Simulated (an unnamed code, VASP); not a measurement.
One calculation of Ta, two programs

```
Ta
1.0
    -1.56872    1.56872    1.65128
     1.56872   -1.56872    1.65128
     1.56872    1.56872   -1.65128
Ta
1
Direct
  0.00000 0.00000 0.00000
```

Change from the starting cell: strain -0.050 along x and y, +0.000 along z, atoms carried along.

Alike in both runs: task single point; functional r2SCAN; k mesh 20 × 20 × 20; occupations gaussian, width 0.15 eV; no spin polarisation.

```csv
,VASP,unnamed code
version,VASP 6.6.1,unnamed code
potentials or method,"VASP PAW PBE potentials, release 64 (Ta_pv)","scalar-relativistic, plane waves, PAW"
plane-wave cutoff (eV),520,500
valence electrons in the cell,11,13
```

```tsv
	VASP	unnamed code	unnamed code less VASP
gap on the k mesh at the Fermi level (eV)	none	none	-
pressure (GPa)	27.1	26.1	-1.04
traceless stress, the component that is largest in VASP (GPa)	-5.17	-5.20	-0.023
```

VASP's potentials were made for PBE, not for r2SCAN. A gap of «none» marks a metal or a gap that the smearing closes. With one functional, cell and mesh, what is left measures potentials, basis and numerics. VASP's potentials hold 11 valence electrons a cell and the unnamed code's 13, so a difference there can come from the potentials and not from the codes.

Spin-orbit coupling is off throughout.

Cost of the runs:

|  | VASP | unnamed code |
| --- | --- | --- |
| wall time | not given | 16 s |
| run on | 1 core | 1 thread |
| processor | Intel Xeon 6975P-C (Granite Rapids) | Arm Neoverse V1 |
| launch command | `mpirun -np 1 vasp_std > vasp.out` | `dft run input.yaml --threads 1 --pin off --max-ram 2560MiB --backend cpu --events-out ev --progress --plain --runs-dir out` |

Each run was timed once on a shared host, so it is rough. A time includes anything else that the run computed. The unnamed code was a development build.
